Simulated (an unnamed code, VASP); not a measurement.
# One calculation of Al2Ru, two programs

```xyz
6
Lattice="0.0000 4.0475 4.3851 2.3858 0.0000 4.3851 2.3858 4.0475 0.0000" Properties=species:S:1:pos:R:3 pbc="T T T"
Al    1.1929    0.6391    2.1925
Al    1.1929    3.4084    2.1925
Al    2.3858    1.3847    4.3851
Al    2.3858    6.7103    4.3851
Ru    3.5787    6.0712    6.5776
Ru    2.3858    4.0475    4.3851
```

Change from the starting cell: strain +0.015 along x and y, +0.000 along z, atoms carried along.

Alike in both runs: task single point; functional PBEsol; k mesh 10 × 10 × 10; occupations gaussian, width 0.03 eV; no spin polarisation.

|  | VASP | unnamed code |
| --- | --- | --- |
| version | VASP 6.6.1 | unnamed code |
| potentials or method | VASP PAW PBE potentials, release 64 (Al, Ru_pv) | scalar-relativistic, plane waves, PAW |
| plane-wave cutoff (eV) | 520 | 420 |
| valence electrons in the cell | 40 | 44 |

|  | VASP | unnamed code | unnamed code less VASP |
| --- | --- | --- | --- |
| gap on the k mesh at the Fermi level (eV) | 0.15 | 0.15 | +0.001 |
| least direct gap on the mesh (eV) | 1.17 | 1.17 | +0.001 |
| pressure (GPa) | -4.8 | -4.8 | -0.09 |
| traceless stress, the component that is largest in VASP (GPa) | 2.18 | 2.14 | -0.034 |
| rms of the force components (eV/Å) | 0.040 | 0.040 | 0.0000 |

VASP's potentials were made for PBE, not for PBEsol. Atom by atom the forces differ by 0.000 eV/Å (rms over components). VASP's potentials hold 40 valence electrons a cell and the unnamed code's 44, so a difference there can come from the potentials and not from the codes.

Time and hardware:

|  | VASP | unnamed code |
| --- | --- | --- |
| wall time | not given | 6.5 s |
| run on | 1 core | 2 threads |
| processor | AMD EPYC 9R14 (Zen 4) | Intel Xeon 6975P-C (Granite Rapids) |
| launch command | `mpirun -np 1 vasp_std > vasp.out` | `dft run input.yaml --threads 2 --pin off --max-ram 5120MiB --backend cpu --events-out ev --progress --plain --runs-dir out` |

Each run was timed once on a host shared with other jobs, which can slow it. A run may also have computed things that aren't shown. The unnamed code was a development build.
